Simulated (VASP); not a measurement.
# Ga16CuN16 (a cell with a defect) in VASP: a series of runs, part 2 of 2

VASP 6.6.1.

## Step 3: Single point, PBE

Input file INCAR:

```
ALGO = Normal ; EDIFF = 1E-7
ENCUT = 520 ; GGA = PE
ISIF = 2 ; ISMEAR = -1
LASPH = True ; LCHARG = False
LREAL = Auto ; LWAVE = False
NBANDS = 172 ; NELECT = 298.0
NELM = 60 ; PREC = Accurate
SIGMA = 0.01
```

Input file KPOINTS:

```
Automatic mesh
0
Gamma
  1 1 1
  0.25 0.25 0.25
```

Input file POSCAR:

```
Ga16CuN16
1.0
    6.4372426900      0.0000000000      0.0000000000
   -3.2186213500      5.5748157000      0.0000000000
    0.0000000000      0.0000000000     10.4870679900
Ga N Cu
16 16 1
Direct
    0.3353086285      0.1658617212      0.2501898464
    0.1661320795      0.3341641943      0.4970098499
    0.3442241986      0.1698827937      0.7397604544
    0.1734071464      0.3499149105      1.0079976602
    0.3349142559      0.6654462973      0.2544737272
    0.1661218105      0.8339369180      0.4967139638
    0.3345423891      0.6656248478      0.7474493805
    0.1737347812      0.8262988799      1.0081597121
    0.8346991859      0.1654911679      0.2503599649
    0.6659943988      0.3341082854      0.4917126052
    0.8296135954      0.1703770621      0.7397187166
    0.6662002907      0.3338853703      1.0026533484
    0.8344995126      0.6649383132      0.2501790094
    0.6659540484      0.8339253235      0.4970215701
    0.8303902733      0.6560089306      0.7399570777
    0.6506957382      0.8268615932      1.0078785377
    0.3318850809      0.1666672045      0.4374028584
    0.1687669881      0.3341737749      0.1914500379
    0.3411078543      0.1724982642      0.9387388962
    0.1691863968      0.3347906331      0.6861905610
    0.3330864500      0.6671648503      0.4395099428
    0.1687934510      0.8317872564      0.1915694323
    0.3327828529      0.6676867265      0.9366696161
    0.1689727356      0.8313761831      0.6854970465
    0.8335085151      0.1667119375      0.4376775974
    0.6681140752      0.3322215303      0.1893259374
    0.8296302733      0.1709075085      0.9390882566
    0.6677996454      0.3325409569      0.6808899169
    0.8335056822      0.6682848025      0.4373829225
    0.6663347875      0.8315359709      0.1913941219
    0.8277299743      0.6591069827      0.9386550450
    0.6655023239      0.8309512593      0.6862192750
    0.0015220055     -0.0001422105     -0.1233883815
```

Potentials or basis: VASP PAW PBE potentials, release 64 (Ga_d, N, Cu).

On the command line:

```console
> cat potpaw_PBE.64/Ga_d/POTCAR potpaw_PBE.64/N/POTCAR potpaw_PBE.64/Cu/POTCAR > POTCAR
> mpirun -np 1 vasp_std > vasp.out
```

OUTCAR:

```text
EDIFF = 1E-7
   ENCUT = 520
   GGA = PE
   ISIF = 2
   ISMEAR = -1
   LASPH = True
   LREAL = Auto
   NELECT = 298.0
   NELM = 60
   PREC = Accurate

 ion  position               nearest neighbor table
   1  0.335  0.166  0.250-  22 1.96  26 1.96  17 1.96  18 1.97
   2  0.166  0.334  0.497-  21 1.95  25 1.96  17 1.96  20 1.98
   3  0.344  0.170  0.740-  28 1.91  24 1.97  20 1.98  19 2.09  33 2.39
   4  0.173  0.350  0.008-  23 1.92  18 1.93  27 2.05  19 2.06  33 2.39
   5  0.335  0.665  0.254-  21 1.94  18 1.96  30 1.96  22 1.97
   6  0.166  0.834  0.497-  21 1.95  29 1.96  17 1.96  24 1.98
   7  0.335  0.666  0.747-  20 1.95  32 1.95  24 1.96  23 1.98
   8  0.174  0.826  0.008-  23 1.92  22 1.92  31 2.06  19 2.06  33 2.37
   9  0.835  0.165  0.250-  30 1.96  18 1.96  25 1.96  26 1.97
  10  0.666  0.334  0.492-  17 1.95  29 1.95  25 1.95  28 1.98
  11  0.830  0.170  0.740-  28 1.91  32 1.97  20 1.97  27 2.09  33 2.39
  12  0.666  0.334  0.003-  19 1.93  31 1.93  27 1.94  26 1.96
  13  0.834  0.665  0.250-  26 1.96  22 1.96  29 1.96  30 1.97
  14  0.666  0.834  0.497-  21 1.95  25 1.96  29 1.96  32 1.98
  15  0.830  0.656  0.740-  28 1.91  24 1.97  32 1.98  31 2.08  33 2.39
[... 256 lines left out ...]
      2     -10.1146      2.00000
      3      -9.9352      2.00000
      4      -9.8520      2.00000
      5      -9.7647      2.00000
      6      -9.7197      2.00000
[... 973 lines left out ...]
    160      11.1593      0.00000
    161      11.2765      0.00000
 [bands above 161 left out]

------------------------ aborting loop because EDIFF is reached ----------------------------------------

  FORCE on cell =-STRESS in cart. coord.  units (eV):
  Direction    XX          YY          ZZ          XY          YZ          ZX
  --------------------------------------------------------------------------------------
  -------------------------------------------------------------------------------------
  Total       -1.3888170     -1.3481780      4.4846289      0.0614823      0.0309287      0.0114211
  in kB       -5.9124995     -5.7394904     19.0920522      0.2617435      0.1316703      0.0486222
  external PRESSURE =       2.4800207 kB  Pullay stress =       0.0000000 kB

 VOLUME and BASIS-vectors are now :
 -----------------------------------------------------------------------------
  energy-cutoff  :      520.00
  volume of cell :      376.34
      direct lattice vectors                 reciprocal lattice vectors
     6.437242690  0.000000000  0.000000000     0.155346015  0.089689064  0.000000000
    -3.218621350  5.574815700  0.000000000     0.000000000  0.179378127  0.000000000
     0.000000000  0.000000000 10.487067990     0.000000000  0.000000000  0.095355537

 POSITION                                       TOTAL-FORCE (eV/Angst)
 -----------------------------------------------------------------------------------
      1.62462      0.92465      2.62376        -0.046150      0.036764      0.000901
     -0.00612      1.86290      5.21218         0.053371     -0.023236      0.007948
      1.66907      0.94707      7.75792        -0.031512      0.078511     -0.012564
     -0.00998      1.95071      0.08387         0.054448      0.001895      0.012696
      0.01410      3.70974      2.66868        -0.047203      0.034492      0.009756
     -1.61476      4.64904      5.20907         0.049255     -0.023674     -0.024933
[... 25 lines left out ...]
      1.60948      4.63240      7.19643        -0.006236      0.026362     -0.022008
     -3.20837      5.57402      9.19309        -0.067252      0.009817     -0.022296
 -----------------------------------------------------------------------------------
    total drift:                                0.001228     -0.000768     -0.008503

  FREE ENERGIE OF THE ION-ELECTRON SYSTEM (eV)
  ---------------------------------------------------
  free  energy   TOTEN  =      -204.7895390595 eV

  energy  without entropy=     -204.7895390595  energy(sigma->0) =     -204.78953906
```

OSZICAR:

```text
N       E                     dE             d eps       ncg     rms          rms(c)
DAV:   1     0.524944500918E+04    0.52494E+04   -0.11255E+05  2152   0.325E+03
DAV:   2     0.121627001134E+04   -0.40332E+04   -0.38369E+04  2064   0.955E+02
DAV:   3    -0.975373500938E+01   -0.12260E+04   -0.11595E+04  2440   0.330E+02
DAV:   4    -0.207860641911E+03   -0.19811E+03   -0.19270E+03  2336   0.131E+02
[... 13 lines left out ...]
DAV:  18    -0.204789538868E+03   -0.67709E-05   -0.48425E-05  2840   0.524E-02    0.203E-02
DAV:  19    -0.204789539901E+03   -0.10321E-05   -0.16437E-05  2800   0.585E-02    0.105E-02
DAV:  20    -0.204789538093E+03    0.18073E-05   -0.13115E-05  3176   0.449E-02    0.480E-03
DAV:  21    -0.204789538989E+03   -0.89622E-06   -0.97808E-06  2928   0.238E-02    0.195E-03
DAV:  22    -0.204789539059E+03   -0.70038E-07   -0.97087E-07  2408   0.102E-02
   1 F= -.20478954E+03 E0= -.20478954E+03  d E =-.200257E-13
```

stdout:

```text
POSCAR found type information on POSCAR GaN Cu
 POSCAR found :  3 types and      33 ions
 scaLAPACK will be used
 LDA part: xc-table for (Slater+PW92), standard interpolation
 POSCAR, INCAR and KPOINTS ok, starting setup
 FFT: planning ... GRIDC
 FFT: planning ... GRID_SOFT
 FFT: planning ... GRID
 WAVECAR not read
 entering main loop
 the old and the new charge density differ
 old charge density:   299.00000 new  298.00000
    0.308E+01
```

Wall time 29 min (1 thread of AMD EPYC 7R43 (Zen 3), shared host); peak memory 0.54 GiB.

Results:

| Property | Result |
| --- | --- |
| Free energy | -204.7895 eV |
| Largest force | 0.086 eV/Å |

Forces on the atoms (eV/Å):
```
Ga  -0.046  0.037  0.001
Ga   0.053 -0.023  0.008
Ga  -0.032  0.079 -0.013
Ga   0.054  0.002  0.013
Ga  -0.047  0.034  0.010
Ga   0.049 -0.024 -0.025
Ga  -0.030  0.022 -0.001
Ga   0.057 -0.025  0.013
Ga  -0.050  0.032  0.007
Ga   0.051 -0.024 -0.001
Ga  -0.040  0.030 -0.017
Ga   0.031 -0.016  0.007
Ga  -0.049  0.029  0.002
Ga   0.051 -0.024  0.010
Ga  -0.080  0.002 -0.017
Ga   0.020 -0.038  0.016
N    0.000  0.001  0.008
N    0.000 -0.011 -0.005
N    0.062 -0.042  0.027
N   -0.025 -0.016 -0.022
N   -0.003 -0.003 -0.007
N   -0.001 -0.015 -0.009
N    0.003 -0.004  0.002
N    0.014 -0.017  0.052
N    0.005 -0.010 -0.014
N   -0.014  0.005 -0.003
N   -0.039  0.010 -0.035
N    0.010 -0.009  0.008
N   -0.001 -0.006  0.009
N   -0.002  0.002 -0.007
N    0.071 -0.013  0.028
N   -0.006  0.026 -0.022
Cu  -0.067  0.010 -0.022
```

Levels at points of the mesh, in eV from the Fermi level:
| k point | band 146 | band 147 | band 148 | band 149 | band 150 | band 151 | band 152 | band 153 |
| --- | --- | --- | --- | --- | --- | --- | --- | --- |
| (0.25, 0.25, 0.25) | -0.85 | -0.81 | -0.56 | -0.31 | 3.35 | 3.96 | 4.33 | 4.39 |

Caveat: the k points lie up to 0.56 Å⁻¹ apart; the cell carries a net charge on a neutralising background, which shifts energy and pressure; the cell is charged against a uniform background, so pressure and absolute levels hang on convention.

## Step 4: Single point, PBE

Input file INCAR:

```
SYSTEM = Ga16CuN16
  PREC = Accurate
  ENCUT = 520
  EDIFF = 1E-6
  ISMEAR = -1
  SIGMA = 0.01
  LREAL = Auto
  LASPH = .TRUE.
  NELM = 60
  ALGO = Normal
  ISIF = 2
  LWAVE = .FALSE.
  LCHARG = .FALSE.
  GGA = PE
  NELECT = 298.0
  NBANDS = 172
```

KPOINTS is that of step 3.

Input file POSCAR:

```
Ga16CuN16
1.0
    6.4372426900      0.0000000000      0.0000000000
   -3.2186213500      5.5748157000      0.0000000000
    0.0000000000      0.0000000000     10.4870679900
Ga N Cu
16 16 1
Direct
    0.3506924441      0.1732839347      0.2573010876
    0.1665951553      0.3351215718      0.4995743334
    0.3349540207      0.1659950839      0.7463169885
    0.1705528384      0.3439189927      0.9890292511
    0.3346388442      0.6660539469      0.2519990337
    0.1661838706      0.8344460607      0.4997186063
    0.3348581495      0.6658724162      0.7411014220
    0.1710032476      0.8294067910      0.9890675840
    0.8271932936      0.1737178504      0.2575503470
    0.6660121010      0.3346394034      0.5037854246
    0.8346676163      0.1659943664      0.7460502790
    0.6662437040      0.3342680907      0.9968300015
    0.8277571249      0.6506023150      0.2572474025
    0.6655763468      0.8342641713      0.4995338073
    0.8346761405      0.6657986918      0.7463453090
    0.6567182187      0.8301469051      0.9892799408
    0.3348473560      0.1685422533      0.4407620895
    0.1733816519      0.3409431096      0.1881087261
    0.3355235802      0.1689539261      0.9354820632
    0.1673860038      0.3317297108      0.6867695534
    0.3329502907      0.6679216319      0.4386711333
    0.1717156853      0.8295926267      0.1884773706
    0.3332156446      0.6675799166      0.9302520980
    0.1674307559      0.8333491635      0.6870067980
    0.8325436024      0.1686489833      0.4409439325
    0.6685417367      0.3326667822      0.1860274961
    0.8320442604      0.1687454888      0.9348322152
    0.6678808541      0.3329444595      0.6888086362
    0.8322596764      0.6661294651      0.4407417788
    0.6596860502      0.8274490581      0.1880041211
    0.8316308387      0.6652169685      0.9355429000
    0.6690024740      0.8333453965      0.6867345579
    0.0002516021      0.0012954688      0.1259777281
```

Potentials or basis: VASP PAW PBE potentials, release 64 (Ga_d, N, Cu).

On the command line:

```console
> cat potpaw_PBE.64/Ga_d/POTCAR potpaw_PBE.64/N/POTCAR potpaw_PBE.64/Cu/POTCAR > POTCAR
> mpirun -np 1 vasp_std > vasp.out
```

OUTCAR:

```text
SYSTEM = Ga16CuN16
   PREC = Accurate
   ENCUT = 520
   EDIFF = 1E-6
   ISMEAR = -1
   LREAL = Auto
   LASPH = .TRUE.
   NELM = 60
   ISIF = 2
   GGA = PE
   NELECT = 298.0

 ion  position               nearest neighbor table
   1  0.351  0.173  0.257-  26 1.92  17 1.93  22 2.05  18 2.06  33 2.39
   2  0.167  0.335  0.500-  25 1.96  21 1.96  20 1.96  17 1.97
   3  0.335  0.166  0.746-  28 1.95  24 1.96  20 1.96  19 1.98
   4  0.171  0.344  0.989-  23 1.91  27 1.97  19 1.98  18 2.09  33 2.39
   5  0.335  0.666  0.252-  18 1.93  30 1.93  22 1.94  21 1.96
   6  0.166  0.834  0.500-  29 1.96  17 1.96  24 1.96  21 1.97
[... 1254 lines left out ...]
  in kB       -6.0364454     -5.7902742     19.1364388      0.3637087      0.1055177      0.0905498
  external PRESSURE =       2.4365730 kB  Pullay stress =       0.0000000 kB

 VOLUME and BASIS-vectors are now :
 -----------------------------------------------------------------------------
  energy-cutoff  :      520.00
  volume of cell :      376.34
      direct lattice vectors                 reciprocal lattice vectors
     6.437242690  0.000000000  0.000000000     0.155346015  0.089689064  0.000000000
    -3.218621350  5.574815700  0.000000000     0.000000000  0.179378127  0.000000000
     0.000000000  0.000000000 10.487067990     0.000000000  0.000000000  0.095355537

 POSITION                                       TOTAL-FORCE (eV/Angst)
 -----------------------------------------------------------------------------------
      1.69976      0.96603      2.69833        -0.026189      0.048539      0.016032
     -0.00622      1.86824      5.23907         0.055820     -0.023367     -0.001725
      1.62191      0.92539      7.82668        -0.051783      0.032839      0.006589
     -0.00906      1.91729     10.37202         0.086584      0.015048     -0.005941
      0.01038      3.71313      2.64273        -0.032771      0.017080      0.007073
     -1.61600      4.65188      5.24058         0.053573     -0.024631      0.004196
[... 25 lines left out ...]
      1.62431      4.64575      7.20183        -0.004241     -0.002510      0.009123
     -0.00255      0.00722      1.32114         0.051446     -0.049933     -0.021998
 -----------------------------------------------------------------------------------
    total drift:                                0.006194     -0.006739     -0.014269

  FREE ENERGIE OF THE ION-ELECTRON SYSTEM (eV)
  ---------------------------------------------------
  free  energy   TOTEN  =      -204.7894444855 eV

  energy  without entropy=     -204.7894444855  energy(sigma->0) =     -204.78944449
```

OSZICAR:

```text
N       E                     dE             d eps       ncg     rms          rms(c)
DAV:   1     0.529940831678E+04    0.52994E+04   -0.11163E+05  2104   0.325E+03
DAV:   2     0.121437879715E+04   -0.40850E+04   -0.38950E+04  2064   0.948E+02
DAV:   3    -0.124766813676E+02   -0.12269E+04   -0.11565E+04  2424   0.329E+02
[... 12 lines left out ...]
DAV:  16    -0.204789445068E+03   -0.35687E-04   -0.73455E-04  2624   0.243E-01    0.585E-02
DAV:  17    -0.204789440549E+03    0.45190E-05   -0.21089E-04  3056   0.116E-01    0.374E-02
DAV:  18    -0.204789439409E+03    0.11400E-05   -0.73905E-05  3008   0.123E-01    0.143E-02
DAV:  19    -0.204789444384E+03   -0.49749E-05   -0.49457E-05  3256   0.376E-02    0.600E-03
DAV:  20    -0.204789444485E+03   -0.10122E-06   -0.59767E-06  2040   0.458E-02
   1 F= -.20478944E+03 E0= -.20478944E+03  d E =-.149995E-12
```

stdout:

```text
POSCAR found type information on POSCAR GaN Cu
 POSCAR found :  3 types and      33 ions
 scaLAPACK will be used
 LDA part: xc-table for (Slater+PW92), standard interpolation
 POSCAR, INCAR and KPOINTS ok, starting setup
 FFT: planning ... GRIDC
 FFT: planning ... GRID_SOFT
 FFT: planning ... GRID
 WAVECAR not read
 entering main loop
 the old and the new charge density differ
 old charge density:   299.00000 new  298.00000
    0.308E+01
```

Wall time 26 min (1 thread of AMD EPYC 7R43 (Zen 3), shared host); peak memory 0.53 GiB.

What came out:

```yaml
Free_energy: -204.7894 eV
Largest_force: 0.088 eV/Å
```

Forces in eV/Å, atoms in the order of the input:
```
Ga  -0.026  0.049  0.016
Ga   0.056 -0.023 -0.002
Ga  -0.052  0.033  0.007
Ga   0.087  0.015 -0.006
Ga  -0.033  0.017  0.007
Ga   0.054 -0.025  0.004
Ga  -0.047  0.031 -0.005
Ga   0.050 -0.020 -0.012
Ga  -0.055  0.030  0.013
Ga   0.061 -0.017  0.008
Ga  -0.047  0.027 -0.025
Ga   0.040 -0.011 -0.006
Ga  -0.050 -0.006  0.016
Ga   0.059 -0.024  0.000
Ga  -0.050  0.032  0.008
Ga   0.038 -0.072 -0.017
N   -0.012 -0.008 -0.002
N   -0.072  0.030  0.020
N   -0.005 -0.031 -0.017
N    0.003  0.003  0.009
N    0.009 -0.011 -0.002
N    0.025 -0.029 -0.044
N   -0.014  0.004  0.009
N   -0.008 -0.001 -0.011
N   -0.014 -0.013 -0.008
N   -0.008  0.001  0.002
N   -0.022  0.003  0.052
N    0.002 -0.005 -0.004
N   -0.001 -0.001 -0.004
N   -0.035  0.064  0.028
N    0.024  0.010 -0.020
N   -0.004 -0.003  0.009
Cu   0.051 -0.050 -0.022
```

Caveat: the k points lie up to 0.56 Å⁻¹ apart; the cell carries a net charge on a neutralising background, which shifts energy and pressure; the cell is charged against a uniform background, so pressure and absolute levels hang on convention.
